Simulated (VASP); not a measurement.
Here is a VASP 6.6.1 calculation.

INCAR

```
ALGO     = Normal         # electronic algorithm
EDIFF    = 1E-7           # SCF threshold, eV
ENCUT    = 520            # plane-wave cutoff, eV
GGA      = PE             # functional
ISIF     = 2              # what is computed and relaxed
ISMEAR   = 0              # smearing method
LASPH    = True           # aspherical terms in the spheres
LCHARG   = True           # write CHGCAR
LELF     = True           # ELF
LREAL    = False          # projectors in reciprocal space
LVHAR    = True         
LWAVE    = False          # write WAVECAR
NBANDS   = 13             # bands
NELM     = 60             # most SCF steps
PREC     = Accurate       # precision mode
SIGMA    = 0.1            # smearing width, eV
```

Contents of KPOINTS:

```
k-points
0
Gamma
  4 4 6
```

The input POSCAR:

```
S
1.0
    2.6844601600     -2.7907804300      0.0000000000
    2.6844601600      2.7907804300      0.0000000000
    0.0000000000      0.0000000000      3.2346799100
S
2
Direct
    0.1887935100      0.8112064900      0.0000000000
    0.8112064900      0.1887935100      0.0000000000
```

Potentials or basis: VASP PAW PBE potentials, release 64 (S).

Run with:

```bash
$ cat potpaw_PBE.64/S/POTCAR > POTCAR
$ mpirun -np 1 vasp_std > vasp.out
```

**Question.** Estimate the largest force.

**Answer.** 2.686 eV/Å.

**Question.** Estimate the band gap on the k mesh.

**Answer.** Zero (bands 6 and 7 overlap by 1.55 eV).

Forces in eV/Å, atoms in the order of the input:
```
S    0.000  2.686  0.000
S    0.000 -2.686  0.000
```

Caveat: the k points lie up to 0.41 Å⁻¹ apart, too coarse for converged energies and pressures of a metal; forces of over 1 eV/Å act on the atoms, so gaps and moduli don't describe the material at rest.

Timing: the PBE single point behind this (2 atoms in its input) took 8.2 s of wall time on one MPI rank of Intel Xeon 8481C. The host was shared with other jobs.
